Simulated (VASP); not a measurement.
# Ta2F (P4/mmm) in VASP: notebook

Runs on Ta2F. Level: PBE. Tasks: single point, relaxation of cell and atoms.

Program: VASP 6.6.1. These are calculated values, not measurements. Logs are shortened: lines on timing, memory, paths and dates and some standing lists are left out, and cuts for length are marked.

## 1. The cell of the first run

Symmetry: P4/mmm, No. 123, tetragonal system. The conventional cell has a = 2.761 Å, b = 2.761 Å, c = 6.974 Å, α = 90.00°, β = 90.00°, γ = 90.00°. Ta (site symmetry 4mm) has 1 F at 2.09 Å and 5 Ta at 2.76 to 2.80 Å within 2.8 Å. Within 2.8 Å of F (site symmetry 4/mmm) lie 2 Ta at 2.09 Å and 4 F at 2.76 Å.

The cell was generated, and may not be a known phase.

## 2. Single point, PBE

The input, INCAR:

```
SYSTEM = Ta2F
ALGO = Normal
EDIFF = 1E-6
ENCUT = 520
GGA = PE
ISIF = 2
ISMEAR = 0
LASPH = .True.
LCHARG = .True.
LELF = .True.
LREAL = .False.
LVHAR = .True.
LWAVE = .False.
NBANDS = 22
NELM = 100
PREC = Accurate
SIGMA = 0.1
```

The input, KPOINTS:

```
k-points
0
Gamma
  16 16 8
  0 0 0
```

The input, POSCAR:

```
Ta2F
1.0
    2.7608929921      0.0000000000      0.0000000000
    0.0000000000      2.7608929921      0.0000000000
    0.0000000000      0.0000000000      6.9742468935
Ta F
2 1
Direct
    0.0000000000      0.0000000000      0.2995548683
    0.0000000000      0.0000000000      0.7004451317
    0.0000000000      0.0000000000      0.0000000000
```

Potentials or basis: VASP PAW PBE potentials, release 64 (Ta_pv, F).

Started as:

```bash
$ cat potpaw_PBE.64/Ta_pv/POTCAR potpaw_PBE.64/F/POTCAR > POTCAR
$ mpirun -np 1 vasp_std > vasp.out
```

OUTCAR:

```text
SYSTEM = Ta2F
   EDIFF = 1E-6
   ENCUT = 520
   GGA = PE
   ISIF = 2
   ISMEAR = 0
   LASPH = .True.
   LREAL = .False.
   NELM = 100
   PREC = Accurate

 ion  position               nearest neighbor table
   1  0.000  0.000  0.300-   3 2.09   2 2.80
   2  0.000  0.000  0.700-   3 2.09   1 2.80
   3  0.000  0.000  0.000-   1 2.09   2 2.09

  LATTYP: Found a simple tetragonal cell.
 ALAT       =     2.7608929921
 C/A-ratio  =     2.5260837394

  Lattice vectors:

 A1 = (   2.7608929921,   0.0000000000,   0.0000000000)
 A2 = (   0.0000000000,   2.7608929921,   0.0000000000)
 A3 = (   0.0000000000,   0.0000000000,   6.9742468935)

Analysis of symmetry for initial positions (statically):
=====================================================================
 Subroutine PRICEL returns:
 Original cell was already a primitive cell.

 Routine SETGRP: Setting up the symmetry group for a
 simple tetragonal supercell.

 Subroutine GETGRP returns: Found 16 space group operations
 (whereof 16 operations were pure point group operations)
 out of a pool of 16 trial point group operations.

The static configuration has the point symmetry D_4h.

Analysis of symmetry for dynamics (positions and initial velocities):
=====================================================================
 Subroutine PRICEL returns:
 Original cell was already a primitive cell.

 Routine SETGRP: Setting up the symmetry group for a
 simple tetragonal supercell.

 Subroutine GETGRP returns: Found 16 space group operations
 (whereof 16 operations were pure point group operations)
 out of a pool of 16 trial point group operations.

The dynamic configuration has the point symmetry D_4h.

 Subroutine INISYM returns: Found 16 space group operations
 (whereof 16 operations are pure point group operations),
 and found     1 'primitive' translations

----------------------------------------------------------------------------------------

                                     Primitive cell

  volume of cell :      53.1614

  direct lattice vectors                    reciprocal lattice vectors
     2.760892992  0.000000000  0.000000000     0.362201651  0.000000000  0.000000000
     0.000000000  2.760892992  0.000000000     0.000000000  0.362201651  0.000000000
     0.000000000  0.000000000  6.974246894     0.000000000  0.000000000  0.143384657

  length of vectors
     2.760892992  2.760892992  6.974246894     0.362201651  0.362201651  0.143384657

  position of ions in fractional coordinates (direct lattice)
     0.000000000  0.000000000  0.299554868
     0.000000000  0.000000000  0.700445132
     0.000000000  0.000000000  0.000000000

  ion indices of the primitive-cell ions
   primitive index   ion index
                 1           1
                 2           2
                 3           3

----------------------------------------------------------------------------------------

 KPOINTS: k-points

Automatic generation of k-mesh.
 Grid dimensions read from file:
 generate k-points for:   16   16    8

 Generating k-lattice:

  Cartesian coordinates                     Fractional coordinates (reciprocal lattice)
     0.022637603  0.000000000  0.000000000     0.062500000  0.000000000  0.000000000
     0.000000000  0.022637603  0.000000000     0.000000000  0.062500000  0.000000000
     0.000000000  0.000000000  0.017923082     0.000000000  0.000000000  0.125000000

  Length of vectors
     0.022637603  0.022637603  0.017923082

  Shift w.r.t. Gamma in fractional coordinates (k-lattice)
     0.000000000  0.000000000  0.000000000

 Subroutine IBZKPT returns following result:
 ===========================================

 Found    225 irreducible k-points:

 Following reciprocal coordinates:
            Coordinates               Weight
  0.000000  0.000000  0.000000      1.000000
  0.062500  0.000000  0.000000      4.000000
  0.125000  0.000000  0.000000      4.000000
  0.187500  0.000000  0.000000      4.000000
  0.250000  0.000000  0.000000      4.000000
  0.312500  0.000000  0.000000      4.000000
[... 16 lines left out ...]
  0.437500  0.125000  0.000000      8.000000
  0.500000  0.125000  0.000000      4.000000
 [... further k-points ...]
   k-points           NKPTS =    225   k-points in BZ     NKDIM =    225   number of bands    NBANDS=     22
   number of dos      NEDOS =    301   number of ions     NIONS =      3
   total plane-waves  NPLWV =  31104
   dimension x,y,z NGX =    24 NGY =   24 NGZ =   54
   dimension x,y,z NGXF=    48 NGYF=   48 NGZF=  108
   ions per type =               2   1
   NGX,Y,Z   is equivalent  to a cutoff of  14.45, 14.45, 12.87 a.u.
   NGXF,Y,Z  is equivalent  to a cutoff of  28.90, 28.90, 25.74 a.u.
 SYSTEM =  Ta2F
   PREC   = accura    normal or accurate (medium, high low for compatibility)
   ISTART =      0    job   : 0-new  1-cont  2-samecut
   ICHARG =      2    charge: 1-file 2-atom 10-const
   ISPIN  =      1    spin polarized calculation?
   LNONCOLLINEAR =      F non collinear calculations
   LSORBIT =      F    spin-orbit coupling
   LASPH  =      T    aspherical Exc in radial PAW
   ENCUT  =  520.0 eV  38.22 Ry    6.18 a.u.   5.13  5.13 12.97*2*pi/ulx,y,z
   NELM   =    100;   NELMIN=  2; NELMDL= -5     # of ELM steps
   EDIFF  = 0.1E-05   stopping-criterion for ELM
   LREAL  =      F    real-space projection
   EDIFFG = 0.1E-04   stopping-criterion for IOM
   NSW    =      0    number of steps for IOM
   IBRION =     -1    ionic relax: 0-MD 1-quasi-New 2-CG
   NFREE  =      0    steps in history (QN), initial steepest desc. (CG)
   ISIF   =      2    stress and relaxation
   ISYM   =      2    0-nonsym 1-usesym 2-fastsym
   POTIM  = 0.5000    time-step for ionic-motion
   TEBEG  =    0.0;   TEEND  =   0.0 temperature during run
   PSTRESS=    0.0 pullay stress
   NELECT =      29.0000    total number of electrons
   NUPDOWN=      -1.0000    fix difference up-down
   EMIN   =  10.00;   EMAX   =-10.00  energy-range for DOS
   EFERMI =   0.00;   METHOD = LEGACY
   ISMEAR =     0;   SIGMA  =   0.10  broadening in eV -4-tet -1-fermi 0-gaus
   EFERMI_NEDOS =   21; number of points for ismear=-14 and -15
   IALGO  =     38    algorithm
   IMIX   =      4    mixing-type and parameters
     AMIX     =   0.40;   BMIX     =  1.00
     AMIX_MAG =   1.60;   BMIX_MAG =  1.00
  volume/ion in A,a.u.               =      17.72       119.58
  Fermi-wavevector in a.u.,A,eV,Ry     =   1.337649  2.527789 24.344952  1.789304
  Thomas-Fermi vector in A             =   2.466181
   LORBIT       =      0    0 simple, 1 ext, 2 COOP (PROOUT), +10 PAW based schemes
   GGA     = PE    functional components
   LHFCALC =     F    Hartree Fock is set to
   AEXX    =    0.0000 exact exchange contribution
   IVDW    =     0    specifies the selected vdW correction
   LEPSILON=     F    determine dielectric tensor
   LRPA    =     F    only Hartree local field effects (RPA)
 non-spin polarized calculation
 Gauss-broadening in eV      SIGMA  =   0.10
  energy-cutoff  :      520.00
  volume of cell :       53.16
 maximum number of plane-waves:      1450
 NGX is ok and might be reduce to    24

 number of electron      28.9999999 magnetization

 Free energy of the ion-electron system (eV)
  ---------------------------------------------------
  ext. energy  EPLUGINS =         0.00000000
  ---------------------------------------------------
  free energy    TOTEN  =       -26.08846804 eV

  energy without entropy =      -26.07902969  energy(sigma->0) =      -26.08374886

 E-fermi :   4.2810     XC(G=0): -11.1775

 val. band max:        4.2809362639   @ k =   0.2500   0.1875   0.1250
 cond. band min:       4.2815668187   @ k =   0.3750   0.0625   0.2500
 fundamental gap:      0.0006305548
 Fermi energy:         4.2810263392

 k-point     1 :       0.0000    0.0000    0.0000
  band No.  band energies     occupation
      1     -31.0175      2.00000
      2     -30.4596      2.00000
      3     -29.7991      2.00000
      4     -29.7991      2.00000
      5     -29.7552      2.00000
      6     -29.7552      2.00000
[... 14 lines left out ...]
     21       9.8098      0.00000
     22       9.9861      0.00000

 k-point     2 :       0.0625    0.0000    0.0000
  band No.  band energies     occupation
      1     -31.0123      2.00000
      2     -30.4555      2.00000
      3     -29.8434      2.00000
      4     -29.7984      2.00000
      5     -29.7954      2.00000
      6     -29.7516      2.00000
[... 14 lines left out ...]
     21       9.6149      0.00000
     22       9.8102      0.00000

 k-point     3 :       0.1250    0.0000    0.0000
  band No.  band energies     occupation
      1     -30.9976      2.00000
      2     -30.4437      2.00000
      3     -29.9679      2.00000
      4     -29.9200      2.00000
      5     -29.7850      2.00000
      6     -29.7413      2.00000
[... 14 lines left out ...]
     21       9.1087      0.00000
     22       9.3486      0.00000

 k-point     4 :       0.1875    0.0000    0.0000
  band No.  band energies     occupation
      1     -30.9755      2.00000
      2     -30.4260      2.00000
      3     -30.1503      2.00000
      4     -30.0982      2.00000
      5     -29.7692      2.00000
      6     -29.7260      2.00000
[... 14 lines left out ...]
     21       8.7748      0.00000
     22       8.8749      0.00000

 k-point     5 :       0.2500    0.0000    0.0000
  band No.  band energies     occupation
      1     -30.9493      2.00000
      2     -30.4055      2.00000
      3     -30.3597      2.00000
      4     -30.3025      2.00000
      5     -29.7507      2.00000
      6     -29.7078      2.00000
[... 417 lines left out ...]
 k-point    22 :       0.3750    0.1250    0.0000
  band No.  band energies     occupation
      1     -30.8818      2.00000
      2     -30.7116      2.00000
      3     -30.6489      2.00000
      4     -30.3500      2.00000
      5     -29.8780      2.00000
      6     -29.8326      2.00000
[... 14 lines left out ...]
     21       8.0228      0.00000
     22      11.9155      0.00000

 k-point    23 :       0.4375    0.1250    0.0000
  band No.  band energies     occupation
      1     -30.8669      2.00000
      2     -30.8213      2.00000
      3     -30.7564      2.00000
      4     -30.3381      2.00000
      5     -29.8666      2.00000
      6     -29.8214      2.00000
[... 14 lines left out ...]
     21       9.1439      0.00000
     22      11.7969      0.00000

 k-point    24 :       0.5000    0.1250    0.0000
  band No.  band energies     occupation
      1     -30.8617      2.00000
      2     -30.8595      2.00000
      3     -30.7939      2.00000
      4     -30.3339      2.00000
      5     -29.8625      2.00000
      6     -29.8175      2.00000
[... 14 lines left out ...]
     21       9.7203      0.00000
     22      11.6558      0.00000

 [... further k-points ...]

------------------------ aborting loop because EDIFF is reached ----------------------------------------

  FORCE on cell =-STRESS in cart. coord.  units (eV):
  Direction    XX          YY          ZZ          XY          YZ          ZX
  --------------------------------------------------------------------------------------
  -------------------------------------------------------------------------------------
  Total       -0.0146624     -0.0146624      0.0712106      0.0000000      0.0000000      0.0000000
  in kB       -0.4418949     -0.4418949      2.1461423      0.0000000      0.0000000      0.0000000
  external PRESSURE =       0.4207842 kB  Pullay stress =       0.0000000 kB

 VOLUME and BASIS-vectors are now :
 -----------------------------------------------------------------------------
  energy-cutoff  :      520.00
  volume of cell :       53.16
      direct lattice vectors                 reciprocal lattice vectors
     2.760892992  0.000000000  0.000000000     0.362201651  0.000000000  0.000000000
     0.000000000  2.760892992  0.000000000     0.000000000  0.362201651  0.000000000
     0.000000000  0.000000000  6.974246894     0.000000000  0.000000000  0.143384657

 POSITION                                       TOTAL-FORCE (eV/Angst)
 -----------------------------------------------------------------------------------
      0.00000      0.00000      2.08917        -0.000000      0.000000      0.034641
      0.00000      0.00000      4.88508         0.000000      0.000000     -0.034641
      0.00000      0.00000      0.00000        -0.000000      0.000000      0.000000
 -----------------------------------------------------------------------------------
    total drift:                                0.000000     -0.000000      0.000000

  FREE ENERGIE OF THE ION-ELECTRON SYSTEM (eV)
  ---------------------------------------------------
  free  energy   TOTEN  =       -26.0884680355 eV

  energy  without entropy=      -26.0790296906  energy(sigma->0) =      -26.08374886
```

Run time: 79 s. Hardware: 1 thread of Intel Xeon 6975P-C (Granite Rapids), shared host; peak memory 0.35 GiB.

Results:

```yaml
Free_energy: -26.0885 eV
Pressure: 0.0 GPa
Largest_force: 0.035 eV/Å
Band_gap_on_the_k_mesh: zero (an odd number of electrons rules out a gap without spin polarisation)
```

Forces in eV/Å, atoms in the order of the input:
```
Ta   0.000  0.000  0.035
Ta   0.000  0.000 -0.035
F    0.000  0.000  0.000
```

Levels at points of the mesh, in eV from the Fermi level:
```
           k point  band 11  band 12  band 13  band 14  band 15  band 16  band 17  band 18  band 19  band 20
(0.00, 0.00, 0.00)    -6.03    -4.81    -2.79    -2.34    -2.02     2.20     2.85     2.85     4.12     4.12
(0.50, 0.00, 0.00)    -3.14    -2.80    -2.26    -0.73    -0.67     1.57     2.04     2.39     3.49     3.70
(0.50, 0.50, 0.00)    -3.93    -3.14    -1.20    -1.20     0.46     0.60     0.60     6.60     6.60     7.16
(0.00, 0.00, 0.50)    -6.02    -5.06    -2.76    -2.37    -1.45     2.51     2.51     2.66     4.56     4.56
(0.50, 0.00, 0.50)    -3.30    -2.98    -2.32     0.33     0.41     1.00     2.06     2.37     3.17     3.61
(0.50, 0.50, 0.50)    -3.86    -3.23    -1.75    -1.75     1.48     1.48     1.70     5.94     6.06     6.06
```

Caveat: spin-orbit coupling is left out, which moves the levels of the heavy elements.

## 3. Relaxation of cell and atoms, PBE

This run uses another cell than the first one, of 17.68 Å³/atom.

The input, INCAR:

```
PREC = Accurate
ENCUT = 600
EDIFF = 1E-6
ISMEAR = 0
SIGMA = 0.1
LREAL = F
LASPH = T
NELM = 100
ALGO = Normal
ISIF = 3
LWAVE = F
LCHARG = F
GGA = PE
IBRION = 2
NSW = 100
EDIFFG = -0.01
```

The input, KPOINTS:

```
regular mesh
0
Gamma
  16 16 8
```

The input, POSCAR:

```
Ta2F
1.0
    2.7567820518      0.0000000000      0.0000000000
    0.0000000000      2.7567820518      0.0000000000
    0.0000000000      0.0000000000      6.9776855220
Ta F
2 1
Direct
    0.0000000000      0.0000000000      0.2996393516
    0.0000000000      0.0000000000      0.7003606484
    0.0000000000      0.0000000000      0.0000000000
```

Potentials or basis: VASP PAW PBE potentials, release 64 (Ta_pv, F).

Started as:

```bash
$ cat potpaw_PBE.64/Ta_pv/POTCAR potpaw_PBE.64/F/POTCAR > POTCAR
$ mpirun -np 1 vasp_std > vasp.out
```

Run time: 3.7 min. Hardware: 1 thread of Intel Xeon 6975P-C (Granite Rapids), shared host; peak memory 0.38 GiB.

Results (log left out):

```
Free energy                           : -26.0908 eV
Relaxed volume                        : 17.72 Å³/atom
Relaxed cell                          : a = 2.760 Å, b = 2.760 Å, c = 6.975 Å, α = 90.00°, β = 90.00°, γ = 90.00°
Space group after relaxing (to 0.1 Å) : P4/mmm (No. 123)
Energy gained by relaxing             : 0.1 meV/atom
Ionic steps                           : 3
Pressure after relaxing               : 0.0 GPa
Largest force after relaxing          : 0.009 eV/Å
Band gap on the k mesh                : zero (an odd number of electrons rules out a gap without spin polarisation)
```

Forces in eV/Å, atoms in the order of the input:
```
Ta   0.000  0.000  0.009
Ta   0.000  0.000 -0.009
F    0.000  0.000  0.000
```

The path:
| step | energy change (eV) | largest force (eV/Å) | pressure (GPa) | volume (Å³) |
| --- | --- | --- | --- | --- |
| 1 | 0.0000 | 0.0185 | 0.27 | 53.03 |
| 2 | 0.0000 | 0.0009 | -0.20 | 53.26 |
| 3 | -0.0002 | 0.0092 | 0.00 | 53.15 |

Final structure:
```
CELL_PARAMETERS angstrom
2.76029 0.00000 0.00000
0.00000 2.76029 0.00000
0.00000 0.00000 6.97546
ATOMIC_POSITIONS crystal
Ta 0.00000 0.00000 0.29971
Ta 0.00000 0.00000 0.70029
F 0.00000 0.00000 0.00000
```

Levels at points of the mesh, in eV from the Fermi level:
| k point | band 12 | band 13 | band 14 | band 15 | band 16 | band 17 |
| --- | --- | --- | --- | --- | --- | --- |
| (0.00, 0.00, 0.00) | -4.81 | -2.79 | -2.34 | -2.02 | 2.20 | 2.85 |
| (0.50, 0.00, 0.00) | -2.80 | -2.26 | -0.72 | -0.67 | 1.57 | 2.04 |
| (0.50, 0.50, 0.00) | -3.14 | -1.20 | -1.20 | 0.46 | 0.60 | 0.60 |
| (0.00, 0.00, 0.50) | -5.05 | -2.76 | -2.37 | -1.45 | 2.51 | 2.51 |
| (0.50, 0.00, 0.50) | -2.98 | -2.32 | 0.33 | 0.41 | 1.00 | 2.06 |
| (0.50, 0.50, 0.50) | -3.23 | -1.75 | -1.75 | 1.48 | 1.48 | 1.70 |

Caveat: spin-orbit coupling is left out, which moves the levels of the heavy elements.
